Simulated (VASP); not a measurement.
# MgO (Fm-3m) in VASP: relaxation of cell and atoms with PBE

Aim: the relaxation of cell and atoms of MgO with PBE.

Everything below comes from runs of VASP 6.6.1. Logs are shortened: lines on timing, memory, paths and dates and some standing lists are left out, and cuts for length are marked.

**1. The cell of the first run**

It takes space group Fm-3m (No. 225, cubic). Conventional cell: a = 4.217 Å, b = 4.217 Å, c = 4.217 Å, α = 90.00°, β = 90.00°, γ = 90.00°. Within 2.8 Å of Mg (site symmetry m-3m) lie 6 O at 2.11 Å. Within 2.8 Å of O (site symmetry m-3m) lie 6 Mg at 2.11 Å.

**2. Relaxation of cell and atoms, PBE**

Contents of INCAR:

```
ALGO = Normal
EDIFF = 1E-7
EDIFFG = -0.01
ENCUT = 600
GGA = PE
GGA_COMPAT = False
IBRION = 2
ISIF = 3
ISMEAR = 0
LASPH = True
LCHARG = False
LREAL = False
LWAVE = False
NELM = 120
NELMIN = 4
NSW = 80
PREC = Accurate
SIGMA = 0.01
```

Contents of KPOINTS:

```
k-points
0
Gamma
  10 10 10
```

Contents of POSCAR:

```
MgO
1.0
    0.0000000000      2.1085000000      2.1085000000
    2.1085000000      0.0000000000      2.1085000000
    2.1085000000      2.1085000000      0.0000000000
Mg O
1 1
Direct
    0.0000000000      0.0000000000      0.0000000000
    0.5000000000      0.5000000000      0.5000000000
```

Potentials or basis: VASP PAW PBE potentials, release 64 (Mg, O).

Run with:

```bash
cat potpaw_PBE.64/Mg/POTCAR potpaw_PBE.64/O/POTCAR > POTCAR
mpirun -np 1 vasp_std > vasp.out
```

OUTCAR:

```text
EDIFF = 1E-7
   EDIFFG = -0.01
   ENCUT = 600
   GGA = PE
   IBRION = 2
   ISIF = 3
   ISMEAR = 0
   LASPH = True
   LREAL = False
   NELM = 120
   NELMIN = 4
   NSW = 80
   PREC = Accurate

 ion  position               nearest neighbor table
   1  0.000  0.000  0.000-   2 2.11   2 2.11   2 2.11   2 2.11   2 2.11   2 2.11
   2  0.500  0.500  0.500-   1 2.11   1 2.11   1 2.11   1 2.11   1 2.11   1 2.11

  LATTYP: Found a face centered cubic cell.
 ALAT       =     4.2170000000

  Lattice vectors:

 A1 = (   0.0000000000,   2.1085000000,   2.1085000000)
 A2 = (   2.1085000000,   0.0000000000,   2.1085000000)
 A3 = (   2.1085000000,   2.1085000000,   0.0000000000)

Analysis of symmetry for initial positions (statically):
=====================================================================
 Subroutine PRICEL returns:
 Original cell was already a primitive cell.

 Routine SETGRP: Setting up the symmetry group for a
 face centered cubic supercell.

 Subroutine GETGRP returns: Found 48 space group operations
 (whereof 48 operations were pure point group operations)
 out of a pool of 48 trial point group operations.

The static configuration has the point symmetry O_h .

Analysis of symmetry for dynamics (positions and initial velocities):
=====================================================================
 Subroutine PRICEL returns:
 Original cell was already a primitive cell.

 Routine SETGRP: Setting up the symmetry group for a
 face centered cubic supercell.

 Subroutine GETGRP returns: Found 48 space group operations
 (whereof 48 operations were pure point group operations)
 out of a pool of 48 trial point group operations.

The dynamic configuration has the point symmetry O_h .

 Subroutine INISYM returns: Found 48 space group operations
 (whereof 48 operations are pure point group operations),
 and found     1 'primitive' translations

----------------------------------------------------------------------------------------

                                     Primitive cell

  volume of cell :      18.7478

  direct lattice vectors                    reciprocal lattice vectors
     0.000000000  2.108500000  2.108500000    -0.237135404  0.237135404  0.237135404
     2.108500000  0.000000000  2.108500000     0.237135404 -0.237135404  0.237135404
     2.108500000  2.108500000  0.000000000     0.237135404  0.237135404 -0.237135404

  length of vectors
     2.981869296  2.981869296  2.981869296     0.410730569  0.410730569  0.410730569

  position of ions in fractional coordinates (direct lattice)
     0.000000000  0.000000000  0.000000000
     0.500000000  0.500000000  0.500000000

  ion indices of the primitive-cell ions
   primitive index   ion index
                 1           1
                 2           2

----------------------------------------------------------------------------------------

 KPOINTS: k-points

Automatic generation of k-mesh.
 Grid dimensions read from file:
 generate k-points for:   10   10   10

 Generating k-lattice:

  Cartesian coordinates                     Fractional coordinates (reciprocal lattice)
    -0.023713540  0.023713540  0.023713540     0.100000000  0.000000000  0.000000000
     0.023713540 -0.023713540  0.023713540     0.000000000  0.100000000  0.000000000
     0.023713540  0.023713540 -0.023713540     0.000000000  0.000000000  0.100000000

  Length of vectors
     0.041073057  0.041073057  0.041073057

  Shift w.r.t. Gamma in fractional coordinates (k-lattice)
     0.000000000  0.000000000  0.000000000

 Subroutine IBZKPT returns following result:
 ===========================================

 Found     47 irreducible k-points:

 Following reciprocal coordinates:
            Coordinates               Weight
  0.000000  0.000000  0.000000      1.000000
  0.100000  0.000000  0.000000      8.000000
  0.200000  0.000000  0.000000      8.000000
  0.300000  0.000000  0.000000      8.000000
  0.400000  0.000000  0.000000      8.000000
  0.500000  0.000000  0.000000      4.000000
[... 16 lines left out ...]
  0.300000  0.300000  0.000000      6.000000
  0.400000  0.300000  0.000000     24.000000
 [... further k-points ...]
   k-points           NKPTS =     47   k-points in BZ     NKDIM =     47   number of bands    NBANDS=      8
   number of dos      NEDOS =    301   number of ions     NIONS =      2
   total plane-waves  NPLWV =  13824
   dimension x,y,z NGX =    24 NGY =   24 NGZ =   24
   dimension x,y,z NGXF=    48 NGYF=   48 NGZF=   48
   ions per type =               1   1
   NGX,Y,Z   is equivalent  to a cutoff of  13.38, 13.38, 13.38 a.u.
   NGXF,Y,Z  is equivalent  to a cutoff of  26.76, 26.76, 26.76 a.u.
 SYSTEM =  unknown system
   PREC   = accura    normal or accurate (medium, high low for compatibility)
   ISTART =      0    job   : 0-new  1-cont  2-samecut
   ICHARG =      2    charge: 1-file 2-atom 10-const
   ISPIN  =      1    spin polarized calculation?
   LNONCOLLINEAR =      F non collinear calculations
   LSORBIT =      F    spin-orbit coupling
   LASPH  =      T    aspherical Exc in radial PAW
   ENCUT  =  600.0 eV  44.10 Ry    6.64 a.u.   5.96  5.96  5.96*2*pi/ulx,y,z
   NELM   =    120;   NELMIN=  4; NELMDL= -5     # of ELM steps
   EDIFF  = 0.1E-06   stopping-criterion for ELM
   LREAL  =      F    real-space projection
   EDIFFG = -.1E-01   stopping-criterion for IOM
   NSW    =     80    number of steps for IOM
   IBRION =      2    ionic relax: 0-MD 1-quasi-New 2-CG
   NFREE  =      1    steps in history (QN), initial steepest desc. (CG)
   ISIF   =      3    stress and relaxation
   ISYM   =      2    0-nonsym 1-usesym 2-fastsym
   POTIM  = 0.5000    time-step for ionic-motion
   TEBEG  =    0.0;   TEEND  =   0.0 temperature during run
   PSTRESS=    0.0 pullay stress
   NELECT =       8.0000    total number of electrons
   NUPDOWN=      -1.0000    fix difference up-down
   EMIN   =  10.00;   EMAX   =-10.00  energy-range for DOS
   EFERMI =   0.00;   METHOD = LEGACY
   ISMEAR =     0;   SIGMA  =   0.01  broadening in eV -4-tet -1-fermi 0-gaus
   EFERMI_NEDOS =   21; number of points for ismear=-14 and -15
   IALGO  =     38    algorithm
   IMIX   =      4    mixing-type and parameters
     AMIX     =   0.40;   BMIX     =  1.00
     AMIX_MAG =   1.60;   BMIX_MAG =  1.00
  volume/ion in A,a.u.               =       9.37        63.26
  Fermi-wavevector in a.u.,A,eV,Ry     =   1.232503  2.329092 20.668107  1.519063
  Thomas-Fermi vector in A             =   2.367270
   LORBIT       =      0    0 simple, 1 ext, 2 COOP (PROOUT), +10 PAW based schemes
   GGA     = PE    functional components
   LHFCALC =     F    Hartree Fock is set to
   AEXX    =    0.0000 exact exchange contribution
   IVDW    =     0    specifies the selected vdW correction
   LEPSILON=     F    determine dielectric tensor
   LRPA    =     F    only Hartree local field effects (RPA)
 conjugate gradient relaxation of ions
 non-spin polarized calculation
 Gauss-broadening in eV      SIGMA  =   0.01
  energy-cutoff  :      600.00
  volume of cell :       18.75
 maximum number of plane-waves:       636
   NGX = 11   NGY = 11   NGZ = 11

--------------------------------------- Ionic step        1  -------------------------------------------

 number of electron       8.0000005 magnetization

 Free energy of the ion-electron system (eV)
  ---------------------------------------------------
  ext. energy  EPLUGINS =         0.00000000
  ---------------------------------------------------
  free energy    TOTEN  =       -11.91055177 eV

  energy without entropy =      -11.91055177  energy(sigma->0) =      -11.91055177

------------------------ aborting loop because EDIFF is reached ----------------------------------------

  FORCE on cell =-STRESS in cart. coord.  units (eV):
  Direction    XX          YY          ZZ          XY          YZ          ZX
  --------------------------------------------------------------------------------------
  -------------------------------------------------------------------------------------
  Total        0.3649997      0.3649997      0.3649997      0.0000000     -0.0000000      0.0000000
  in kB       31.1926463     31.1926463     31.1926463      0.0000000     -0.0000000      0.0000000
  external PRESSURE =      31.1926463 kB  Pullay stress =       0.0000000 kB
[... 57 lines left out ...]
  energy  without entropy=      -11.9137447555  energy(sigma->0) =      -11.91374476

--------------------------------------- Ionic step        3  -------------------------------------------

 number of electron       8.0000005 magnetization

 Free energy of the ion-electron system (eV)
  ---------------------------------------------------
  ext. energy  EPLUGINS =         0.00000000
  ---------------------------------------------------
  free energy    TOTEN  =       -11.91412983 eV

  energy without entropy =      -11.91412983  energy(sigma->0) =      -11.91412983

 E-fermi :   3.1108     XC(G=0): -10.9687

 val. band max:        3.0127424275   @ k =   0.0000   0.0000   0.0000
 cond. band min:       7.5172692706   @ k =   0.0000   0.0000   0.0000
 fundamental gap:      4.5045268431
 Fermi energy:         3.1107898560

 k-point     1 :       0.0000    0.0000    0.0000
  band No.  band energies     occupation
      1     -14.1324      2.00000
      2       3.0127      2.00000
      3       3.0127      2.00000
      4       3.0127      2.00000
      5       7.5173      0.00000
      6      18.6827      0.00000
      7      18.6827      0.00000
      8      18.6827      0.00000
[... 243 lines left out ...]
 k-point    24 :       0.4000    0.3000    0.0000
  band No.  band energies     occupation
      1     -12.9476      2.00000
      2      -0.4868      2.00000
      3       1.7434      2.00000
      4       1.9562      2.00000
      5      12.3594      0.00000
      6      13.1174      0.00000
      7      16.3693      0.00000
      8      20.8870      0.00000

 [... further k-points ...]

------------------------ aborting loop because EDIFF is reached ----------------------------------------

  FORCE on cell =-STRESS in cart. coord.  units (eV):
  Direction    XX          YY          ZZ          XY          YZ          ZX
  --------------------------------------------------------------------------------------
  -------------------------------------------------------------------------------------
  Total        0.0004303      0.0004303      0.0004303      0.0000000      0.0000000      0.0000000
  in kB        0.0360567      0.0360567      0.0360567      0.0000000      0.0000000      0.0000000
  external PRESSURE =       0.0360567 kB  Pullay stress =       0.0000000 kB
[... 17 lines left out ...]
  FREE ENERGIE OF THE ION-ELECTRON SYSTEM (eV)
  ---------------------------------------------------
  free  energy   TOTEN  =       -11.9141298280 eV

  energy  without entropy=      -11.9141298280  energy(sigma->0) =      -11.91412983

 reached required accuracy - stopping structural energy minimisation
```

Wall time 25 s (1 thread of Intel Xeon 8481C, shared host); peak memory 0.15 GiB.

What came out:

| Property | Result |
| --- | --- |
| Free energy | -11.9141 eV |
| Relaxed volume | 9.56 Å³/atom |
| Relaxed cell | a = 3.002 Å, b = 3.002 Å, c = 3.002 Å, α = 60.00°, β = 60.00°, γ = 60.00° |
| Space group after relaxing (to 0.1 Å) | Fm-3m (No. 225) |
| Energy gained by relaxing | 1.8 meV/atom |
| Ionic steps | 3 |
| Pressure after relaxing | 0.0 GPa |
| Band gap on the k mesh | 4.50 eV |

Step by step:
```tsv
step	energy change (eV)	largest force (eV/Å)	pressure (GPa)	volume (Å³)
1	0.0000	0.0000	3.12	18.75
2	-0.0032	0.0000	-0.97	19.25
3	-0.0036	0.0000	0.00	19.12
```

Final structure:
```
Mg O
1.0
     0.00000    2.12242    2.12242
     2.12242    0.00000    2.12242
     2.12242    2.12242    0.00000
Mg O
1 1
Cartesian
  0.0000 0.0000 0.0000
  2.1224 2.1224 2.1224
```

Levels at points of the mesh, in eV from the valence-band top:
```tsv
k point	band 1	band 2	band 3	band 4	band 5	band 6	band 7	band 8
(0.00, 0.00, 0.00)	-17.15	0.00	0.00	0.00	4.50	15.67	15.67	15.67
(0.50, 0.00, 0.00)	-15.92	-4.52	-0.63	-0.63	7.75	12.34	16.07	16.07
(0.50, 0.50, 0.00)	-15.67	-3.99	-1.32	-1.32	9.09	9.72	12.85	18.62
```

As with any semilocal functional, this PBE gap is likely too small. PBE usually gives volumes a little too large and moduli too small.
